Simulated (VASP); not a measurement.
# Si16Ge (a cell with a defect) in VASP: notebook, part 2 of 2

VASP 6.6.1. Earlier steps stand in the parts before.

### Step 3. Single point, PBE

INCAR

```
ALGO = Normal
EDIFF = 1E-6
ENCUT = 410
GGA = PE
GGA_COMPAT = False
ISIF = 2
ISMEAR = -1
LASPH = True
LCHARG = False
LREAL = False
LWAVE = False
NBANDS = 53
NELM = 120
PREC = Accurate
SIGMA = 0.05
```

KPOINTS

```
k-points
0
Gamma
  2 2 2
```

POSCAR

```
Si16Ge
1.0
    0.0000000000      5.4300000000      5.4300000000
    5.4300000000      0.0000000000      5.4300000000
    5.4300000000      5.4300000000      0.0000000000
Si Ge
16 1
Direct
   -0.1179926335      0.1985451197     -0.0098895028
    0.0848987109      0.0381952118      0.2843462247
   -0.0892909761     -0.0329373849      0.6276519337
    0.0824401473      0.1192725599      0.6759208103
   -0.0833517495      0.4781952118      0.0272744015
    0.0562615101      0.7817863720      0.1533701657
   -0.0677992634      0.4891620626      0.4388674033
    0.0247329650      0.5751197053      0.6557274401
    0.4297513812      0.0634530387     -0.0172467772
    0.5443738490      0.1694567219      0.1169152855
    0.4895211786      0.0227992634      0.4912523020
    0.6081123389      0.2054051565      0.5482412523
    0.4430386740      0.5504972376      0.0279742173
    0.6090515654      0.7322375691      0.0658287293
    0.4779465930      0.5711694291      0.4569889503
    0.5979281768      0.6612430939      0.6435451197
    1.2285174954      0.6357918969      0.8053683241
```

Potentials or basis: VASP PAW PBE potentials, release 64 (Si, Ge_d).

Command:

```bash
$ cat potpaw_PBE.64/Si/POTCAR potpaw_PBE.64/Ge_d/POTCAR > POTCAR
$ mpirun -np 1 vasp_std > vasp.out
```

OUTCAR:

```text
EDIFF = 1E-6
   ENCUT = 410
   GGA = PE
   ISIF = 2
   ISMEAR = -1
   LASPH = True
   LREAL = False
   NELM = 120
   PREC = Accurate

 ion  position               nearest neighbor table
   1  0.882  0.199  0.990-   4 2.32  10 2.36   5 2.45   6 2.64   2 2.81   8 3.01  13 3.07
   2  0.085  0.038  0.284-   3 2.19   9 2.52   6 2.75   1 2.81   5 2.92  12 3.11
   3  0.911  0.967  0.628-   2 2.19  12 2.27   4 2.39   8 2.60  17 2.82
   4  0.082  0.119  0.676-   1 2.32   3 2.39   7 2.52  11 2.58
   5  0.917  0.478  0.027-  14 2.18   8 2.35   1 2.45  17 2.62   2 2.92
   6  0.056  0.782  0.153-   7 2.43  13 2.55   1 2.64   2 2.75  17 2.85
   7  0.932  0.489  0.439-  16 2.34   6 2.43   4 2.52   8 2.54
[... 655 lines left out ...]
  external PRESSURE =      18.2197696 kB  Pullay stress =       0.0000000 kB

 VOLUME and BASIS-vectors are now :
 -----------------------------------------------------------------------------
  energy-cutoff  :      410.00
  volume of cell :      320.21
      direct lattice vectors                 reciprocal lattice vectors
     0.000000000  5.430000000  5.430000000    -0.092081031  0.092081031  0.092081031
     5.430000000  0.000000000  5.430000000     0.092081031 -0.092081031  0.092081031
     5.430000000  5.430000000  0.000000000     0.092081031  0.092081031 -0.092081031

 POSITION                                       TOTAL-FORCE (eV/Angst)
 -----------------------------------------------------------------------------------
      6.45440     10.16560      5.86740        -0.325247      0.719504     -0.446985
      1.75140      2.00500      0.66840        -2.349736     -1.656814      1.344674
      8.65930      8.35330     10.19630         0.381818      1.573076     -0.988877
      4.31790      4.11790      1.09530        -0.643054     -0.488776      0.876712
      2.74470      5.12550      7.57400        -1.172123      2.305655     -0.239661
      5.07790      1.13830      4.55060         0.267276      0.656670      0.529562
[... 9 lines left out ...]
      7.08500      6.74120      6.83730        -0.301976      0.845713      0.089530
      7.82550      5.61400      4.69320         0.649851     -0.482498     -0.766488
 -----------------------------------------------------------------------------------
    total drift:                               -0.000196     -0.000174      0.000289

  FREE ENERGIE OF THE ION-ELECTRON SYSTEM (eV)
  ---------------------------------------------------
  free  energy   TOTEN  =       -82.1190023766 eV

  energy  without entropy=      -82.0499949228  energy(sigma->0) =      -82.08449865
```

Run time: 3.1 min. Hardware: 1 thread of Intel Xeon 8481C, shared host; peak memory 0.42 GiB.

Results:

```
Free energy            : -82.1190 eV
Pressure               : 1.8 GPa
Largest force          : 3.205 eV/Å
Band gap on the k mesh : zero (bands 39 and 40 overlap by 0.09 eV)
```

Forces in eV/Å, atoms in the order of the input:
```
Si  -0.325  0.720 -0.447
Si  -2.350 -1.657  1.345
Si   0.382  1.573 -0.989
Si  -0.643 -0.489  0.877
Si  -1.172  2.306 -0.240
Si   0.267  0.657  0.530
Si  -0.118  0.469  0.152
Si  -0.288 -1.210  0.980
Si   0.895 -2.956  0.857
Si   1.542  1.086  0.889
Si   0.552 -1.498 -0.396
Si   0.830  0.337 -0.867
Si   0.637 -0.009  0.162
Si  -0.525  1.054 -2.354
Si  -0.032 -0.746  0.179
Si  -0.302  0.846  0.090
Ge   0.650 -0.482 -0.766
```

Caveat: the k points lie up to 0.50 Å⁻¹ apart; the atoms stand as in a frame of molecular dynamics.

### Step 4. Single point, PBE

INCAR

```
PREC = Accurate
ENCUT = 410
EDIFF = 1E-6
ISMEAR = -1
SIGMA = 0.05
LREAL = F
LASPH = T
NELM = 120
ALGO = Normal
ISIF = 2
LWAVE = F
LCHARG = T
GGA = PE
LELF = T
LVHAR = T
NBANDS = 53
GGA_COMPAT = F
```

KPOINTS

```
regular mesh
0
Gamma
  2 2 2
```

POSCAR

```
Si16Ge
1.0
    0.0000000000      5.4300000000      5.4300000000
    5.4300000000      0.0000000000      5.4300000000
    5.4300000000      5.4300000000      0.0000000000
Si Ge
16 1
Direct
   -0.1848710866      0.0576703499      0.0368968692
    0.2421086556      0.0055893186      0.3087753223
   -0.2252209945     -0.1659760589      0.7954972376
   -0.0220441989      0.0856537753      0.6931123389
   -0.0658379374      0.2851012891      0.1184714549
    0.1036372007      0.7671178637      0.0929373849
    0.1061970534      0.4206721915      0.2825690608
    0.1038029466      0.7211325967      0.4566758748
    0.3679189687      0.3053406998     -0.0468139963
    0.5125690608      0.3030662983      0.1729742173
    0.3445948435      0.0070257827      0.5559023941
    0.4538950276      0.1619429098      0.7074125230
    0.4826243094      0.7034162063     -0.0139134438
    0.6181675875      0.7990147330      0.2573756906
    0.4835635359      0.4897697974      0.3823664825
    0.6592909761      0.5845027624      0.5918139963
    1.2707458564      0.6715745856      0.7259944751
```

Command:

```bash
$ cat potpaw_PBE.64/Si/POTCAR potpaw_PBE.64/Ge_d/POTCAR > POTCAR
$ mpirun -np 1 vasp_std > vasp.out
```

Wall time 3.4 min (1 thread of Intel Xeon 8481C, shared host); peak memory 0.41 GiB.

It converged, with:

- Free energy: -80.6258 eV
- Pressure: -0.5 GPa
- Largest force: 2.174 eV/Å
- Band gap on the k mesh: zero (bands 39 and 40 overlap by 0.01 eV)

Forces on the atoms (eV/Å):
```
Si   1.263  0.431 -0.243
Si  -0.389 -1.334  0.103
Si  -0.116 -0.169  0.923
Si  -0.651 -1.664  0.018
Si   0.259  0.576  0.241
Si  -0.199  1.058  0.733
Si  -0.189 -0.020 -1.297
Si   0.054 -0.227 -0.111
Si   0.345  0.505 -1.099
Si   1.082 -0.215  0.063
Si   0.518  0.910  1.905
Si  -1.218  0.033 -0.153
Si  -0.462 -0.137 -0.538
Si  -0.564 -0.606  0.449
Si  -0.235  0.447 -0.143
Si  -0.151  0.875  0.197
Ge   0.653 -0.463 -1.046
```

Stress tensor (GPa, compression positive):
```
-0.32 -0.19  0.17
-0.19 -0.42 -0.31
 0.17 -0.31 -0.79
```

Levels at points of the mesh, in eV from the Fermi level:
```
           k point  band 37  band 38  band 39  band 40  band 41  band 42
(0.00, 0.00, 0.00)    -0.35    -0.25     0.06     0.12     0.18     0.28
(0.50, 0.00, 0.00)    -0.68    -0.54    -0.24     0.07     0.34     0.51
(0.00, 0.50, 0.00)    -0.76    -0.59    -0.28     0.15     0.46     0.60
(0.00, 0.00, 0.50)    -0.56    -0.45    -0.19     0.05     0.31     0.68
(0.50, 0.50, 0.50)    -0.78    -0.53    -0.15     0.14     0.65     0.86
(0.50, 0.50, 0.00)    -0.82    -0.66    -0.38     0.25     0.38     0.58
(0.00, 0.50, 0.50)    -0.70    -0.61    -0.47     0.21     0.29     0.65
(0.50, 0.00, 0.50)    -0.68    -0.40    -0.27     0.07     0.30     0.61
```

Caveat: the k points lie up to 0.50 Å⁻¹ apart; the atoms stand as in a frame of molecular dynamics.

### Step 5. Overview

```tsv
cell	gap on the mesh (eV)	pressure (GPa)	largest force (eV/Å)
as given, atomic positions A	none	3.6	3.42
as given, atomic positions B	none	1.8	3.21
as given, atomic positions C	none	-0.5	2.17
```

Alike in all rows: task single point; level PBE; potentials or basis VASP PAW PBE potentials, release 64 (Si, Ge_d); no spin polarisation; k mesh 2 × 2 × 2; cutoff (eV) 410; smearing fermi-dirac 0.05 eV.

Caveats: all runs use coarse meshes; the atoms stand as in a frame of molecular dynamics.

Absolute energies hang on the potentials; compare differences alone.
